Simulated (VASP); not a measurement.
P: single point with PBE

Crystal: P.

```
P
1.0
     1.25303   -2.40150    0.00000
     1.25303    2.40150    0.00000
     0.00000    0.00000    2.45604
P
1
Direct
  0.00000 0.00000 0.00000
```

* Program: VASP 6.6.1
* Task: single point
* Functional: PBE
* Potentials or basis: VASP PAW PBE potentials, release 64 (P)
* Cutoff: 500 eV
* k mesh: 24 × 24 × 22
* Occupations: gaussian, width 0.1 eV
* Spin: no spin polarisation

```json
{
  "Pressure": "-0.2 GPa",
  "Band gap on the k mesh": "zero (an odd number of electrons rules out a gap without spin polarisation)"
}
```

Stress tensor (GPa, compression positive):
```
-0.25  0.00  0.00
 0.00 -0.11  0.00
 0.00  0.00 -0.24
```

Levels at points of the mesh, in eV from the Fermi level:
```
           k point  band 1  band 2  band 3  band 4  band 5  band 6
(0.00, 0.00, 0.00)  -16.34    4.76    4.94    6.87    7.03    9.78
(0.50, 0.00, 0.00)  -10.47   -8.06    1.25    5.09    8.64   14.62
(0.50, 0.50, 0.00)  -11.87   -8.30    3.95    6.86    7.73   14.02
(0.00, 0.00, 0.50)  -12.10   -8.53    7.39    9.56   12.36   14.20
(0.50, 0.00, 0.50)   -5.59   -4.80   -4.06    1.66    4.08    9.39
(0.50, 0.50, 0.50)   -7.25   -5.06   -4.91    1.24    6.71   11.58
```

Run time: 73 s on 1 thread of Intel(R) Xeon(R) Platinum 8375C CPU @ 2.90GHz (Ice Lake), on a shared host, peak memory 0.27 GiB.

Caveat: an odd number of electrons without spin polarisation forces a metal; a magnetic or distorted state may lie lower.
